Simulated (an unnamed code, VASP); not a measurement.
**Na: VASP beside the unnamed code**

```xyz
8
Lattice="6.7068 0.0000 0.0000 0.0000 6.7068 0.0000 0.0000 0.0000 6.7068" Properties=species:S:1:pos:R:3 pbc="T T T"
Na    0.0000    0.0000    0.0000
Na    3.3534    3.3534    3.3534
Na    1.6767    0.0000    3.3534
Na    5.0301    0.0000    3.3534
Na    3.3534    1.6767    0.0000
Na    3.3534    5.0301    0.0000
Na    0.0000    3.3534    1.6767
Na    0.0000    3.3534    5.0301
```

Alike in both runs: task relaxation of cell and atoms; functional LDA; k mesh 4 × 4 × 4; occupations fermi-dirac, width 0.1 eV; no spin polarisation.

|  | VASP | unnamed code |
| --- | --- | --- |
| version | VASP 6.6.1 | unnamed code |
| potentials or method | VASP PAW LDA potentials, release 64 (Na_pv), cutoff 600 eV | plane waves (420 eV) with PAW, scalar-relativistic |
| valence electrons in the cell | 56 | 72 |

The unnamed code gave:

| Quantity | Value |
| --- | --- |
| relaxed volume (Å³/atom) | 33.62 |
| relaxed cell length with the largest relative difference (Å) | 6.455 |

Problem. Which values does VASP return?

Solution. Relaxed volume (Å³/atom): 33.49; relaxed cell length with the largest relative difference (Å): 6.447.

LDA's correlation is that of Perdew and Zunger in VASP and of Perdew and Wang (1992) in the unnamed code. VASP's potentials hold 56 valence electrons a cell and the unnamed code's 72, so a difference there can come from the potentials and not from the codes.
